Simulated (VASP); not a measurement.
A run of VASP 6.6.1 is set up as follows.

INCAR

```
ALGO = Normal
EDIFF = 1E-6
ENCUT = 500
GGA = RP
GGA_COMPAT = False
ISIF = 2
ISMEAR = 0
LASPH = True
LCHARG = False
LREAL = False
LWAVE = False
NBANDS = 22
NELM = 120
PREC = Accurate
SIGMA = 0.1
```

The input KPOINTS:

```
k-points
0
Gamma
  12 12 16
```

File POSCAR:

```
NaSc2
1.0
    5.5984065079      0.0000000000      0.0000000000
   -2.7992032539      4.8483622566      0.0000000000
    0.0000000000      0.0000000000      2.9806571705
Na Sc
1 2
Direct
    0.0000000000      0.0000000000      0.0000000000
    0.3333333333      0.6666666667      0.5000000000
    0.6666666667      0.3333333333      0.5000000000
```

Potentials or basis: VASP PAW PBE potentials, release 64 (Na_pv, Sc_sv).

Launch:

```sh
$ cat potpaw_PBE.64/Na_pv/POTCAR potpaw_PBE.64/Sc_sv/POTCAR > POTCAR
$ mpirun -np 1 vasp_std > vasp.out
```

Question: Estimate the pressure.

Answer: 1.5 GPa.

Question: Estimate the band gap on the k mesh.

Answer: Zero (an odd number of electrons rules out a gap without spin polarisation).

Stress tensor (GPa, compression positive):
```
1.47 0.00 0.00
0.00 1.47 0.00
0.00 0.00 1.57
```

Caveat: the PAW data sets were made with another functional, which shifts forces and pressure a little.

Run time: the RPBE single point behind this (3 atoms in its input) took 6.3 min (wall time) on one MPI rank of Intel Xeon 8481C. The host was shared, so the time is rough.
